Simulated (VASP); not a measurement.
# Be in VASP: notebook

Be is run at these levels: PBE; tasks: single point.

Program: VASP 6.6.1. These are calculated values, not measurements. Logs are shortened: lines on timing, memory, paths and dates and some standing lists are left out, and cuts for length are marked.

### 1 The cell of the first run

The cell holds a disordered packing, 4 atoms: a = 3.272 Å, b = 3.361 Å, c = 3.681 Å, α = 84.06°, β = 78.78°, γ = 72.85°.

### 2 Single point, PBE

Input file INCAR:

```
ALGO     = Normal         # electronic algorithm
EDIFF    = 1E-6           # SCF threshold, eV
ENCUT    = 520            # plane-wave cutoff, eV
GGA      = PE             # functional
GGA_COMPAT= False        
ISIF     = 2              # what is computed and relaxed
ISMEAR   = 1              # smearing method
LASPH    = True           # aspherical terms in the spheres
LCHARG   = False          # write CHGCAR
LREAL    = False          # projectors in reciprocal space
LWAVE    = False          # write WAVECAR
NBANDS   = 12             # bands
NELM     = 120            # most SCF steps
PREC     = Accurate       # precision mode
SIGMA    = 0.15           # smearing width, eV
```

Input file KPOINTS:

```
k-points
0
Gamma
  5 5 4
```

Input file POSCAR:

```
Be
1.0
    3.2002440000      0.4628620000      0.4975110000
    0.4740220000      3.3035090000      0.3951000000
    0.1715420000     -0.0768090000      3.6761310000
Be
4
Direct
    0.3909634656      0.8537587769      0.2196609105
    0.8350377749      0.3006236861      0.1287389114
    0.8723316970      0.8071139381      0.6685590552
    0.4755653114      0.3753326667      0.6814950528
```

Potentials or basis: VASP PAW PBE potentials, release 64 (Be).

Started as:

```console
$ cat potpaw_PBE.64/Be/POTCAR > POTCAR
$ mpirun -np 1 vasp_std > vasp.out
```

OUTCAR:

```text
EDIFF = 1E-6
   ENCUT = 520
   GGA = PE
   ISIF = 2
   ISMEAR = 1
   LASPH = True
   LREAL = False
   NELM = 120
   PREC = Accurate

 ion  position               nearest neighbor table
   1  0.391  0.854  0.220-   2 2.01   2 2.05   3 2.16   4 2.22   3 2.30   2 2.34
   2  0.835  0.301  0.129-   1 2.01   1 2.05   4 2.14   4 2.16   3 2.29   1 2.34
   3  0.872  0.807  0.669-   4 1.97   4 2.08   1 2.16   4 2.21   2 2.29   1 2.30
   4  0.476  0.375  0.681-   3 1.97   3 2.08   2 2.14   2 2.16   3 2.21   1 2.22

  Warning from LATTYP: Got some problem with cell dimensions!
  Tried to take original basis but could not verify dimensions!
  LATTYP: Found a triclinic cell.
 ALAT       =     3.2715928973
 B/A-ratio  =     2.1456590648
 C/A-ratio  =     1.2038582084
 COS(alpha) =     0.0170602767
 COS(beta)  =     0.5790094429
 COS(gamma) =     0.7092445958

  Lattice vectors:

 A1 = (   3.2002440000,   0.4628620000,   0.4975110000)
 A2 = (   3.8458080000,   3.6895620000,   4.5687420000)
 A3 = (   2.7262220000,  -2.8406470000,   0.1024110000)

Analysis of symmetry for initial positions (statically):
=====================================================================
 Subroutine PRICEL returns:
 Original cell was already a primitive cell.

 Routine SETGRP: Setting up the symmetry group for a
 triclinic supercell.

 Subroutine GETGRP returns: Found  1 space group operations
 (whereof  1 operations were pure point group operations)
 out of a pool of  2 trial point group operations.

The static configuration has the point symmetry C_1 .

Analysis of symmetry for dynamics (positions and initial velocities):
=====================================================================
 Subroutine PRICEL returns:
 Original cell was already a primitive cell.

 Routine SETGRP: Setting up the symmetry group for a
 triclinic supercell.

 Subroutine GETGRP returns: Found  1 space group operations
 (whereof  1 operations were pure point group operations)
 out of a pool of  2 trial point group operations.

The dynamic configuration has the point symmetry C_1 .

 Subroutine INISYM returns: Found  1 space group operations
 (whereof  1 operations are pure point group operations),
 and found     1 'primitive' translations

----------------------------------------------------------------------------------------

                                     Primitive cell

  volume of cell :      37.8861

  direct lattice vectors                    reciprocal lattice vectors
     3.200244000  0.462862000  0.497511000     0.321344572 -0.044205991 -0.015918777
     0.474022000  3.303509000  0.395100000    -0.045920710  0.308270979  0.008583839
     0.171542000 -0.076809000  3.676131000    -0.038553900 -0.027149440  0.273256936

  length of vectors
     3.271592897  3.360650618  3.680932682     0.324761314  0.311790619  0.277295597

  position of ions in fractional coordinates (direct lattice)
     0.390963466  0.853758777  0.219660910
     0.835037775  0.300623686  0.128738911
     0.872331697  0.807113938  0.668559055
     0.475565311  0.375332667  0.681495053

  ion indices of the primitive-cell ions
   primitive index   ion index
                 1           1
                 2           2
                 3           3
                 4           4

----------------------------------------------------------------------------------------

 KPOINTS: k-points

Automatic generation of k-mesh.
 Grid dimensions read from file:
 generate k-points for:    5    5    4

 Generating k-lattice:

  Cartesian coordinates                     Fractional coordinates (reciprocal lattice)
     0.064268914 -0.008841198 -0.003183755     0.200000000  0.000000000  0.000000000
    -0.009184142  0.061654196  0.001716768     0.000000000  0.200000000  0.000000000
    -0.009638475 -0.006787360  0.068314234     0.000000000 -0.000000000  0.250000000

  Length of vectors
     0.064952263  0.062358124  0.069323899

  Shift w.r.t. Gamma in fractional coordinates (k-lattice)
     0.000000000  0.000000000  0.000000000

 Subroutine IBZKPT returns following result:
 ===========================================

 Found     51 irreducible k-points:

 Following reciprocal coordinates:
            Coordinates               Weight
  0.000000  0.000000  0.000000      1.000000
  0.200000  0.000000 -0.000000      2.000000
  0.400000  0.000000  0.000000      2.000000
 -0.000000  0.200000  0.000000      2.000000
  0.200000  0.200000 -0.000000      2.000000
  0.400000  0.200000  0.000000      2.000000
[... 16 lines left out ...]
 -0.200000  0.200000  0.250000      2.000000
 -0.000000  0.400000  0.250000      2.000000
 [... further k-points ...]
   k-points           NKPTS =     51   k-points in BZ     NKDIM =     51   number of bands    NBANDS=     12
   number of dos      NEDOS =    301   number of ions     NIONS =      4
   total plane-waves  NPLWV =  18816
   dimension x,y,z NGX =    24 NGY =   28 NGZ =   28
   dimension x,y,z NGXF=    48 NGYF=   56 NGZF=   56
   ions per type =               4
   NGX,Y,Z   is equivalent  to a cutoff of  12.20, 13.85, 12.65 a.u.
   NGXF,Y,Z  is equivalent  to a cutoff of  24.39, 27.70, 25.29 a.u.
 SYSTEM =  unknown system
   PREC   = accura    normal or accurate (medium, high low for compatibility)
   ISTART =      0    job   : 0-new  1-cont  2-samecut
   ICHARG =      2    charge: 1-file 2-atom 10-const
   ISPIN  =      1    spin polarized calculation?
   LNONCOLLINEAR =      F non collinear calculations
   LSORBIT =      F    spin-orbit coupling
   LASPH  =      T    aspherical Exc in radial PAW
   ENCUT  =  520.0 eV  38.22 Ry    6.18 a.u.   6.08  6.25  6.84*2*pi/ulx,y,z
   NELM   =    120;   NELMIN=  2; NELMDL= -5     # of ELM steps
   EDIFF  = 0.1E-05   stopping-criterion for ELM
   LREAL  =      F    real-space projection
   EDIFFG = 0.1E-04   stopping-criterion for IOM
   NSW    =      0    number of steps for IOM
   IBRION =     -1    ionic relax: 0-MD 1-quasi-New 2-CG
   NFREE  =      0    steps in history (QN), initial steepest desc. (CG)
   ISIF   =      2    stress and relaxation
   ISYM   =      2    0-nonsym 1-usesym 2-fastsym
   POTIM  = 0.5000    time-step for ionic-motion
   TEBEG  =    0.0;   TEEND  =   0.0 temperature during run
   PSTRESS=    0.0 pullay stress
   NELECT =       8.0000    total number of electrons
   NUPDOWN=      -1.0000    fix difference up-down
   EMIN   =  10.00;   EMAX   =-10.00  energy-range for DOS
   EFERMI =   0.00;   METHOD = LEGACY
   ISMEAR =     1;   SIGMA  =   0.15  broadening in eV -4-tet -1-fermi 0-gaus
   EFERMI_NEDOS =   21; number of points for ismear=-14 and -15
   IALGO  =     38    algorithm
   IMIX   =      4    mixing-type and parameters
     AMIX     =   0.40;   BMIX     =  1.00
     AMIX_MAG =   1.60;   BMIX_MAG =  1.00
  volume/ion in A,a.u.               =       9.47        63.92
  Fermi-wavevector in a.u.,A,eV,Ry     =   0.974866  1.842230 12.930489  0.950364
  Thomas-Fermi vector in A             =   2.105360
   LORBIT       =      0    0 simple, 1 ext, 2 COOP (PROOUT), +10 PAW based schemes
   GGA     = PE    functional components
   LHFCALC =     F    Hartree Fock is set to
   AEXX    =    0.0000 exact exchange contribution
   IVDW    =     0    specifies the selected vdW correction
   LEPSILON=     F    determine dielectric tensor
   LRPA    =     F    only Hartree local field effects (RPA)
 non-spin polarized calculation
 Methfessel and Paxton  Order N= 1 SIGMA  =   0.15
  energy-cutoff  :      520.00
  volume of cell :       37.89
 maximum number of plane-waves:      1031
   NGX = 13   NGY = 13   NGZ = 13

 number of electron       8.0000000 magnetization

 Free energy of the ion-electron system (eV)
  ---------------------------------------------------
  ext. energy  EPLUGINS =         0.00000000
  ---------------------------------------------------
  free energy    TOTEN  =       -13.15420439 eV

  energy without entropy =      -13.15178721  energy(sigma->0) =      -13.15339866

 E-fermi :   4.6665     XC(G=0):  -9.9549

 val. band max:        4.6638663680   @ k =   0.2000   0.2000   0.2500
 cond. band min:       4.6837276101   @ k =   0.4000   0.4000   0.0000
 fundamental gap:      0.0198612422
 Fermi energy:         4.6665273339

 k-point     1 :       0.0000    0.0000    0.0000
  band No.  band energies     occupation
      1      -4.7495      2.00000
      2       2.3232      2.00000
      3       4.1005      2.00000
      4       5.3175     -0.00000
      5       7.0620     -0.00000
      6      10.0565      0.00000
      7      10.2383      0.00000
      8      11.2071      0.00000
      9      12.1195      0.00000
     10      12.7132      0.00000
     11      14.6528      0.00000
     12      15.4140      0.00000

 k-point     2 :       0.2000    0.0000   -0.0000
  band No.  band energies     occupation
      1      -4.2678      2.00000
      2       2.6477      2.00000
      3       2.8835      2.00000
      4       4.3351      2.00768
      5       7.3156     -0.00000
      6       8.9099      0.00000
      7      10.1043      0.00000
      8      11.1572      0.00000
      9      12.0197      0.00000
     10      13.8506      0.00000
     11      15.0136      0.00000
     12      16.3190      0.00000

 k-point     3 :       0.4000    0.0000    0.0000
  band No.  band energies     occupation
      1      -2.8299      2.00000
      2      -0.3789      2.00000
      3       3.6343      2.00000
      4       4.6226      1.47263
      5       7.4080     -0.00000
      6       8.0484      0.00000
      7       8.9528      0.00000
      8      10.0906      0.00000
      9      11.2092      0.00000
     10      15.4641      0.00000
     11      15.9203      0.00000
     12      16.4924      0.00000
[... 286 lines left out ...]
 k-point    23 :      -0.2000    0.2000    0.2500
  band No.  band energies     occupation
      1      -2.8989      2.00000
      2       0.8906      2.00000
      3       2.1771      2.00000
      4       2.6541      2.00000
      5       5.8014     -0.00000
      6       9.7447      0.00000
      7      11.4674      0.00000
      8      12.5799      0.00000
      9      12.8711      0.00000
     10      15.9146      0.00000
     11      16.0171      0.00000
     12      16.4686      0.00000

 k-point    24 :      -0.0000    0.4000    0.2500
  band No.  band energies     occupation
      1      -2.5094      2.00000
      2      -0.1314      2.00000
      3       2.1001      2.00000
      4       3.7816      2.00000
      5       5.6907     -0.00000
      6       9.2445      0.00000
      7      10.8462      0.00000
      8      11.7030      0.00000
      9      13.6126      0.00000
     10      13.8148      0.00000
     11      15.8613      0.00000
     12      17.0998      0.00000

 [... further k-points ...]
[... 5 lines left out ...]
  --------------------------------------------------------------------------------------
  -------------------------------------------------------------------------------------
  Total        0.7697395      2.2516507     -3.2817577     -5.4028830      0.9628847      0.3898133
  in kB       32.5517944     95.2208765   -138.7834482   -228.4844891     40.7197832     16.4849588
  external PRESSURE =      -3.6702591 kB  Pullay stress =       0.0000000 kB

 VOLUME and BASIS-vectors are now :
 -----------------------------------------------------------------------------
  energy-cutoff  :      520.00
  volume of cell :       37.89
      direct lattice vectors                 reciprocal lattice vectors
     3.200244000  0.462862000  0.497511000     0.321344572 -0.044205991 -0.015918777
     0.474022000  3.303509000  0.395100000    -0.045920710  0.308270979  0.008583839
     0.171542000 -0.076809000  3.676131000    -0.038553900 -0.027149440  0.273256936

 POSITION                                       TOTAL-FORCE (eV/Angst)
 -----------------------------------------------------------------------------------
      1.69356      2.98449      1.33933         0.656845      0.311288     -0.321947
      2.83691      1.36973      1.00748         0.290460     -0.310081     -0.159394
      3.28895      3.01873      3.21060        -0.066687     -0.254915     -0.046989
      1.81675      1.40769      2.89016        -0.880618      0.253708      0.528330
 -----------------------------------------------------------------------------------
    total drift:                                0.000053      0.000044     -0.000028

  FREE ENERGIE OF THE ION-ELECTRON SYSTEM (eV)
  ---------------------------------------------------
  free  energy   TOTEN  =       -13.1542043888 eV

  energy  without entropy=      -13.1517872115  energy(sigma->0) =      -13.15339866
```

Wall time 11 s (1 thread of Intel Xeon 8259CL, shared host); peak memory 0.15 GiB.

What came out:

* Free energy: -13.1542 eV
* Pressure: -0.4 GPa
* Largest force: 1.058 eV/Å
* Band gap on the k mesh: zero (bands 4 and 5 overlap by 3.83 eV)

Forces on the atoms (eV/Å):
```
Be   0.657  0.311 -0.322
Be   0.290 -0.310 -0.159
Be  -0.067 -0.255 -0.047
Be  -0.881  0.254  0.528
```

Caveat: the k points lie up to 0.44 Å⁻¹ apart, too coarse for converged energies and pressures of a metal.

### 3 Single point, PBE

Input file INCAR:

```
SYSTEM = Be
PREC = Accurate ; ENCUT = 520
EDIFF = 1E-6 ; ISMEAR = 1
SIGMA = 0.15 ; LREAL = .False.
LASPH = .True. ; NELM = 120
ALGO = Normal ; ISIF = 2
LWAVE = .False. ; LCHARG = .False.
GGA = PE ; NBANDS = 12
GGA_COMPAT = .False.
```

Input file KPOINTS:

```
Automatic mesh
0
Gamma
  5 5 4
  0 0 0
```

Input file POSCAR:

```
Be
1.0
    3.2002440000      0.4628620000      0.4975110000
    0.4740220000      3.3035090000      0.3951000000
    0.1715420000     -0.0768090000      3.6761310000
Be
4
Direct
    0.3890721220      0.8799970915      0.2110170961
    0.8216682388      0.3131793524      0.1379501576
    0.8904207039      0.7915558752      0.6767939388
    0.4727369071      0.3520964863      0.6726928031
```

Potentials or basis: VASP PAW PBE potentials, release 64 (Be).

Started as:

```console
$ cat potpaw_PBE.64/Be/POTCAR > POTCAR
$ mpirun -np 1 vasp_std > vasp.out
```

It took 9.9 s on 1 thread of Intel Xeon 8259CL, shared host; peak memory 0.15 GiB.

The run converged. Its results:

```yaml
Free_energy: -13.0878 eV
Pressure: -0.5 GPa
Largest_force: 1.131 eV/Å
Band_gap_on_the_k_mesh: zero (bands 4 and 5 overlap by 3.90 eV)
```

Forces on the atoms (eV/Å):
```
Be   0.737 -0.141 -0.039
Be   0.421 -0.332 -0.536
Be  -0.395  0.170 -0.202
Be  -0.763  0.303  0.778
```

Stress tensor (GPa, compression positive):
```
  3.21 -23.46   0.47
-23.46   8.86   4.14
  0.47   4.14 -13.51
```

Levels at points of the mesh, in eV from the Fermi level:
| k point | band 1 | band 2 | band 3 | band 4 | band 5 | band 6 | band 7 | band 8 |
| --- | --- | --- | --- | --- | --- | --- | --- | --- |
| (0.00, 0.00, 0.00) | -9.44 | -2.40 | -0.57 | 0.63 | 2.49 | 5.19 | 5.30 | 6.71 |
| (0.00, 0.00, 0.50) | -7.27 | -7.24 | 0.76 | 1.57 | 3.45 | 4.00 | 5.39 | 6.39 |

Caveat: the k points lie up to 0.44 Å⁻¹ apart, too coarse for converged energies and pressures of a metal.
